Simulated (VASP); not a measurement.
# ZrO2 (Fm-3m) in VASP: notebook, part 2 of 2

VASP 6.6.1.

## 3. Single point, PBE

This run uses another cell than the first one, of 11.16 Å³/atom.

The input, INCAR:

```
SYSTEM = ZrO2
PREC = Accurate ; ENCUT = 600
EDIFF = 1E-6 ; ISMEAR = 0
SIGMA = 0.02 ; LREAL = .False.
LASPH = .True. ; NELM = 120
ALGO = Normal ; ISIF = 2
LWAVE = .False. ; LCHARG = .False.
GGA = PE ; NBANDS = 19
GGA_COMPAT = .False.
```

The input, KPOINTS:

```
regular mesh
0
Gamma
  8 8 8
  0 0 0
```

The input, POSCAR:

```
ZrO2
1.0
    0.0000000000      2.5579141405      2.5579141405
    2.5579141405      0.0000000000      2.5579141405
    2.5579141405      2.5579141405      0.0000000000
Zr O
1 2
Direct
    0.0000000000      0.0000000000      0.0000000000
    0.2500000000      0.2500000000      0.2500000000
    0.7500000000      0.7500000000      0.7500000000
```

Potentials or basis: VASP PAW PBE potentials, release 64 (Zr_sv, O).

The run is started by

```
> cat potpaw_PBE.64/Zr_sv/POTCAR potpaw_PBE.64/O/POTCAR > POTCAR
> mpirun -np 1 vasp_std > vasp.out
```

OUTCAR:

```text
SYSTEM = ZrO2
   PREC = Accurate
   ENCUT = 600
   EDIFF = 1E-6
   ISMEAR = 0
   LREAL = .False.
   LASPH = .True.
   NELM = 120
   ISIF = 2
   GGA = PE

 ion  position               nearest neighbor table
   1  0.000  0.000  0.000-   3 2.22   3 2.22   3 2.22   2 2.22   3 2.22   2 2.22   2 2.22   2 2.22

   2  0.250  0.250  0.250-   1 2.22   1 2.22   1 2.22   1 2.22
   3  0.750  0.750  0.750-   1 2.22   1 2.22   1 2.22   1 2.22

  LATTYP: Found a face centered cubic cell.
 ALAT       =     5.1158282810

  Lattice vectors:

 A1 = (   0.0000000000,   2.5579141405,   2.5579141405)
 A2 = (   2.5579141405,   0.0000000000,   2.5579141405)
 A3 = (   2.5579141405,   2.5579141405,   0.0000000000)

Analysis of symmetry for initial positions (statically):
=====================================================================
 Subroutine PRICEL returns:
 Original cell was already a primitive cell.

 Routine SETGRP: Setting up the symmetry group for a
 face centered cubic supercell.

 Subroutine GETGRP returns: Found 48 space group operations
 (whereof 48 operations were pure point group operations)
 out of a pool of 48 trial point group operations.

The static configuration has the point symmetry O_h .

Analysis of symmetry for dynamics (positions and initial velocities):
=====================================================================
 Subroutine PRICEL returns:
 Original cell was already a primitive cell.

 Routine SETGRP: Setting up the symmetry group for a
 face centered cubic supercell.

 Subroutine GETGRP returns: Found 48 space group operations
 (whereof 48 operations were pure point group operations)
 out of a pool of 48 trial point group operations.

The dynamic configuration has the point symmetry O_h .

 Subroutine INISYM returns: Found 48 space group operations
 (whereof 48 operations are pure point group operations),
[... 108 lines left out ...]
   PSTRESS=    0.0 pullay stress
   NELECT =      24.0000    total number of electrons
   NUPDOWN=      -1.0000    fix difference up-down
   EMIN   =  10.00;   EMAX   =-10.00  energy-range for DOS
   EFERMI =   0.00;   METHOD = LEGACY
   ISMEAR =     0;   SIGMA  =   0.02  broadening in eV -4-tet -1-fermi 0-gaus
   EFERMI_NEDOS =   21; number of points for ismear=-14 and -15
   IALGO  =     38    algorithm
   IMIX   =      4    mixing-type and parameters
     AMIX     =   0.40;   BMIX     =  1.00
     AMIX_MAG =   1.60;   BMIX_MAG =  1.00
  volume/ion in A,a.u.               =      11.16        75.29
  Fermi-wavevector in a.u.,A,eV,Ry     =   1.465264  2.768948 29.211699  2.146999
  Thomas-Fermi vector in A             =   2.581142
   LORBIT       =      0    0 simple, 1 ext, 2 COOP (PROOUT), +10 PAW based schemes
   GGA     = PE    functional components
   LHFCALC =     F    Hartree Fock is set to
   AEXX    =    0.0000 exact exchange contribution
   IVDW    =     0    specifies the selected vdW correction
   LEPSILON=     F    determine dielectric tensor
   LRPA    =     F    only Hartree local field effects (RPA)
 non-spin polarized calculation
 Gauss-broadening in eV      SIGMA  =   0.02
  energy-cutoff  :      600.00
  volume of cell :       33.47
 maximum number of plane-waves:      1139
 NGX is ok and might be reduce to    30
   NGX = 15   NGY = 15   NGZ = 15

 number of electron      23.9999994 magnetization

 Free energy of the ion-electron system (eV)
  ---------------------------------------------------
  ext. energy  EPLUGINS =         0.00000000
  ---------------------------------------------------
  free energy    TOTEN  =       -28.57332205 eV

  energy without entropy =      -28.57332205  energy(sigma->0) =      -28.57332205

 E-fermi :   7.1438     XC(G=0): -11.7010

 val. band max:        7.0507871967   @ k =   0.5000   0.5000   0.0000
 cond. band min:      10.3627010616   @ k =   0.0000   0.0000   0.0000
 fundamental gap:      3.3119138649
 Fermi energy:         7.1438073634

 k-point     1 :       0.0000    0.0000    0.0000
  band No.  band energies     occupation
      1     -41.1090      2.00000
      2     -18.9273      2.00000
      3     -18.9273      2.00000
      4     -18.9273      2.00000
      5     -11.0724      2.00000
      6      -8.5713      2.00000
[... 505 lines left out ...]
      6      -9.1683      2.00000
[... 11 lines left out ...]
     18      17.6363      0.00000
     19      21.3979      0.00000

 [... further k-points ...]
[... 5 lines left out ...]
  --------------------------------------------------------------------------------------
  -------------------------------------------------------------------------------------
  Total        0.0157129      0.0157129      0.0157129      0.0000000      0.0000000     -0.0000000
  in kB        0.7521070      0.7521070      0.7521070      0.0000000      0.0000000     -0.0000000
  external PRESSURE =       0.7521070 kB  Pullay stress =       0.0000000 kB

 VOLUME and BASIS-vectors are now :
 -----------------------------------------------------------------------------
  energy-cutoff  :      600.00
  volume of cell :       33.47
      direct lattice vectors                 reciprocal lattice vectors
     0.000000000  2.557914140  2.557914140    -0.195471768  0.195471768  0.195471768
     2.557914140  0.000000000  2.557914140     0.195471768 -0.195471768  0.195471768
     2.557914140  2.557914140  0.000000000     0.195471768  0.195471768 -0.195471768

 POSITION                                       TOTAL-FORCE (eV/Angst)
 -----------------------------------------------------------------------------------
      0.00000      0.00000      0.00000         0.000000     -0.000000      0.000000
      1.27896      1.27896      1.27896        -0.000000     -0.000000     -0.000000
      3.83687      3.83687      3.83687         0.000000      0.000000      0.000000
 -----------------------------------------------------------------------------------
    total drift:                                0.000000     -0.000000      0.000000

  FREE ENERGIE OF THE ION-ELECTRON SYSTEM (eV)
  ---------------------------------------------------
  free  energy   TOTEN  =       -28.5733220453 eV

  energy  without entropy=      -28.5733220453  energy(sigma->0) =      -28.57332205
```

Wall time 26 s (1 thread of AMD EPYC 7R13 (Zen 3), shared host); peak memory 0.15 GiB.

What came out:

```yaml
Free_energy: -28.5733 eV
Pressure: 0.1 GPa
Band_gap_on_the_k_mesh: 3.31 eV (least direct gap 3.74 eV)
```

## 4. Relaxation of cell and atoms, PBE

The input, INCAR:

```
SYSTEM = ZrO2
PREC = Accurate
ENCUT = 600
EDIFF = 1E-7
ISMEAR = 0
SIGMA = 0.02
LREAL = .False.
LASPH = .True.
NELM = 120
ALGO = Normal
ISIF = 3
LWAVE = .False.
LCHARG = .False.
GGA = PE
IBRION = 2
NSW = 100
EDIFFG = -0.005
GGA_COMPAT = .False.
NELMIN = 4
```

KPOINTS is that of step 3.

The input, POSCAR:

```
ZrO2
1.0
    0.0000000000      2.5450000000      2.5450000000
    2.5450000000      0.0000000000      2.5450000000
    2.5450000000      2.5450000000      0.0000000000
Zr O
1 2
Direct
    0.0000000000      0.0000000000      0.0000000000
    0.2500000000      0.2500000000      0.2500000000
    0.7500000000      0.7500000000      0.7500000000
```

Potentials or basis: VASP PAW PBE potentials, release 64 (Zr_sv, O).

The run is started by

```
> cat potpaw_PBE.64/Zr_sv/POTCAR potpaw_PBE.64/O/POTCAR > POTCAR
> mpirun -np 1 vasp_std > vasp.out
```

OUTCAR:

```text
SYSTEM = ZrO2
   PREC = Accurate
   ENCUT = 600
   EDIFF = 1E-7
   ISMEAR = 0
   LREAL = .False.
   LASPH = .True.
   NELM = 120
   ISIF = 3
   GGA = PE
   IBRION = 2
   NSW = 100
   EDIFFG = -0.005
   NELMIN = 4

 ion  position               nearest neighbor table
   1  0.000  0.000  0.000-   3 2.20   3 2.20   3 2.20   2 2.20   3 2.20   2 2.20   2 2.20   2 2.20

   2  0.250  0.250  0.250-   1 2.20   1 2.20   1 2.20   1 2.20
   3  0.750  0.750  0.750-   1 2.20   1 2.20   1 2.20   1 2.20

  LATTYP: Found a face centered cubic cell.
 ALAT       =     5.0900000000

  Lattice vectors:

 A1 = (   0.0000000000,   2.5450000000,   2.5450000000)
 A2 = (   2.5450000000,   0.0000000000,   2.5450000000)
 A3 = (   2.5450000000,   2.5450000000,   0.0000000000)

Analysis of symmetry for initial positions (statically):
=====================================================================
 Subroutine PRICEL returns:
 Original cell was already a primitive cell.

 Routine SETGRP: Setting up the symmetry group for a
 face centered cubic supercell.

[... 176 lines left out ...]
  --------------------------------------------------------------------------------------
  -------------------------------------------------------------------------------------
  Total        0.7811135      0.7811135      0.7811135     -0.0000000     -0.0000000      0.0000000
  in kB       37.9604540     37.9604540     37.9604540     -0.0000000     -0.0000000      0.0000000
  external PRESSURE =      37.9604540 kB  Pullay stress =       0.0000000 kB
[... 61 lines left out ...]
--------------------------------------- Ionic step        3  -------------------------------------------

 number of electron      23.9999994 magnetization

 Free energy of the ion-electron system (eV)
  ---------------------------------------------------
  ext. energy  EPLUGINS =         0.00000000
  ---------------------------------------------------
  free energy    TOTEN  =       -28.57198915 eV

  energy without entropy =      -28.57198915  energy(sigma->0) =      -28.57198915

 E-fermi :   7.1595     XC(G=0): -11.6985

 val. band max:        7.0454229349   @ k =   0.5000   0.5000   0.0000
 cond. band min:      10.3561233764   @ k =   0.0000   0.0000   0.0000
 fundamental gap:      3.3107004415
 Fermi energy:         7.1595213316

 k-point     1 :       0.0000    0.0000    0.0000
  band No.  band energies     occupation
      1     -41.1164      2.00000
      2     -18.9345      2.00000
      3     -18.9345      2.00000
      4     -18.9345      2.00000
      5     -11.0754      2.00000
      6      -8.5762      2.00000
[... 433 lines left out ...]
      3     -19.1902      2.00000
      4     -19.0369      2.00000
      5      -9.7557      2.00000
      6      -9.1735      2.00000
[... 8 lines left out ...]
     15      13.0518      0.00000
     16      14.2337      0.00000

 [... further k-points ...]

------------------------ aborting loop because EDIFF is reached ----------------------------------------

  FORCE on cell =-STRESS in cart. coord.  units (eV):
  Direction    XX          YY          ZZ          XY          YZ          ZX
  --------------------------------------------------------------------------------------
  -------------------------------------------------------------------------------------
  Total       -0.0027333     -0.0027333     -0.0027333      0.0000000      0.0000000      0.0000000
  in kB       -0.1307679     -0.1307679     -0.1307679      0.0000000      0.0000000      0.0000000
  external PRESSURE =      -0.1307679 kB  Pullay stress =       0.0000000 kB
[... 18 lines left out ...]
  FREE ENERGIE OF THE ION-ELECTRON SYSTEM (eV)
  ---------------------------------------------------
  free  energy   TOTEN  =       -28.5719891483 eV

  energy  without entropy=      -28.5719891483  energy(sigma->0) =      -28.57198915

 reached required accuracy - stopping structural energy minimisation
```

OSZICAR:

```text
N       E                     dE             d eps       ncg     rms          rms(c)
DAV:   1     0.208367866016E+03    0.20837E+03   -0.16049E+04   928   0.173E+03
DAV:   2    -0.255504862518E+02   -0.23392E+03   -0.22962E+03  1184   0.404E+02
[... 31 lines left out ...]
DAV:   4    -0.285710170920E+02   -0.27622E-03   -0.46779E-03  1456   0.510E-01    0.229E-01
DAV:   5    -0.285716674365E+02   -0.65034E-03   -0.51632E-04  1512   0.137E-01    0.106E-01
DAV:   6    -0.285719840147E+02   -0.31658E-03   -0.49304E-04  1504   0.134E-01    0.143E-02
DAV:   7    -0.285719865726E+02   -0.25579E-05   -0.10727E-05   976   0.280E-02    0.750E-03
DAV:   8    -0.285719891948E+02   -0.26222E-05   -0.24683E-06  1336   0.135E-02    0.146E-03
DAV:   9    -0.285719891483E+02    0.46503E-07   -0.57783E-08   568   0.208E-03
   3 F= -.28571989E+02 E0= -.28571989E+02  d E =-.604584E-02
```

CONTCAR:

```text
ZrO2
   1.00000000000000
    -0.0000000000000000    2.5583220806568288    2.5583220806568288
     2.5583220806568288   -0.0000000000000000    2.5583220806568288
     2.5583220806568288    2.5583220806568288    0.0000000000000000
  Zr              O
     1     2
Direct
     0.0000000000000000    0.0000000000000000    0.0000000000000000
     0.2500000000000000    0.2500000000000000    0.2500000000000000
     0.7500000000000000    0.7500000000000000    0.7500000000000000

  0.00000000E+00  0.00000000E+00  0.00000000E+00
  0.00000000E+00  0.00000000E+00  0.00000000E+00
  0.00000000E+00  0.00000000E+00  0.00000000E+00
```

It took 55 s on 1 thread of AMD EPYC 7R13 (Zen 3), shared host; peak memory 0.15 GiB.

Results:

* Free energy: -28.5720 eV
* Relaxed volume: 11.16 Å³/atom
* Relaxed cell: a = 3.618 Å, b = 3.618 Å, c = 3.618 Å, α = 60.00°, β = 60.00°, γ = 60.00°
* Space group after relaxing (to 0.1 Å): Fm-3m (No. 225)
* Energy gained by relaxing: 2.0 meV/atom
* Ionic steps: 3
* Pressure after relaxing: 0.0 GPa
* Band gap on the k mesh: 3.31 eV (least direct gap 3.74 eV)

Step by step:
| step | energy change (eV) | largest force (eV/Å) | pressure (GPa) | volume (Å³) |
| --- | --- | --- | --- | --- |
| 1 | 0.0000 | 0.0000 | 3.80 | 32.97 |
| 2 | 0.0055 | 0.0000 | -4.91 | 34.23 |
| 3 | -0.0060 | 0.0000 | -0.01 | 33.49 |

Final structure:
```yaml
crystal:
  lattice:
    - [0.00000, 2.55832, 2.55832]
    - [2.55832, 0.00000, 2.55832]
    - [2.55832, 2.55832, 0.00000]
  atoms:
    - { symbol: Zr, position: [0.00000, 0.00000, 0.00000] }
    - { symbol: O, position: [0.25000, 0.25000, 0.25000] }
    - { symbol: O, position: [0.75000, 0.75000, 0.75000] }
```

Levels at points of the mesh, in eV from the valence-band top:
| k point | band 10 | band 11 | band 12 | band 13 | band 14 | band 15 |
| --- | --- | --- | --- | --- | --- | --- |
| (0.00, 0.00, 0.00) | -0.53 | -0.53 | -0.53 | 3.31 | 3.31 | 6.46 |
| (0.50, 0.00, 0.00) | -2.46 | -1.63 | -1.63 | 3.93 | 3.93 | 5.94 |
| (0.50, 0.50, 0.00) | -1.49 | -1.49 | 0.00 | 3.74 | 4.66 | 5.69 |

A k mesh can miss the band edges. Zero-point motion and thermal expansion aren't in these numbers.

## 5. Summary

```csv
task,cell,k mesh,smearing,gap on the mesh (eV),pressure (GPa)
single point,"a = 3.599 Å, angles 60.0°, 3 atoms",6 × 6 × 6,gaussian 0.1 eV,3.35,3.8
single point,"a = 3.617 Å, angles 60.0°, 3 atoms",8 × 8 × 8,gaussian 0.02 eV,3.31,0.1
relaxation of cell and atoms,"relaxed from a = 3.599 Å, angles 60.0°, 3 atoms",8 × 8 × 8,gaussian 0.02 eV,3.31,0.0
```

Alike in all rows: level PBE; potentials or basis VASP PAW PBE potentials, release 64 (Zr_sv, O); no spin polarisation; cutoff (eV) 600.

Caveats: the cell stands under pressure (at least some runs).

Total energies depend on the potentials used, so only differences within one code and one set of settings carry meaning.
